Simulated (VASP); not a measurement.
A run of VASP 6.6.1 is set up as follows.

The input INCAR:

```
PREC = Accurate
ENCUT = 500
EDIFF = 1E-6
ISMEAR = 0
SIGMA = 0.1
LREAL = False
LASPH = True
NELM = 120
ALGO = Normal
ISIF = 2
LWAVE = False
LCHARG = False
GGA = PS
IVDW = 12
NBANDS = 16
GGA_COMPAT = False
```

The input KPOINTS:

```
regular mesh
0
Gamma
  10 10 10
```

POSCAR

```
InAs
1.0
    0.0000000000      2.9679912659      2.9679912659
    2.9679912659      0.0000000000      2.9679912659
    2.9679912659      2.9679912659      0.0000000000
In As
1 1
Direct
    0.0000000000      0.0000000000      0.0000000000
    0.2500000000      0.2500000000      0.2500000000
```

Potentials or basis: VASP PAW PBE potentials, release 64 (In_d, As).

Command:

```console
$ cat potpaw_PBE.64/In_d/POTCAR potpaw_PBE.64/As/POTCAR > POTCAR
$ mpirun -np 1 vasp_std > vasp.out
```

Question: Estimate the dispersion energy per atom.

Answer: -0.333 eV.

Question: Predict the pressure.

Answer: 3.1 GPa.

Question: Predict the band gap on the k mesh.

Answer: Zero (filled and empty bands touch).

Caveat: the cell stands under pressure; semilocal functionals underestimate gaps, and a narrow one can read as zero; the PAW data sets were made with another functional, which shifts forces and pressure a little; spin-orbit coupling is left out, which moves the levels of the heavy elements.

Run time: the PBEsol+D3(BJ) single point behind this (2 atoms in its input) needed 23 s on one MPI rank of Intel Xeon 8481C. The host was shared with other jobs, which can slow a run.
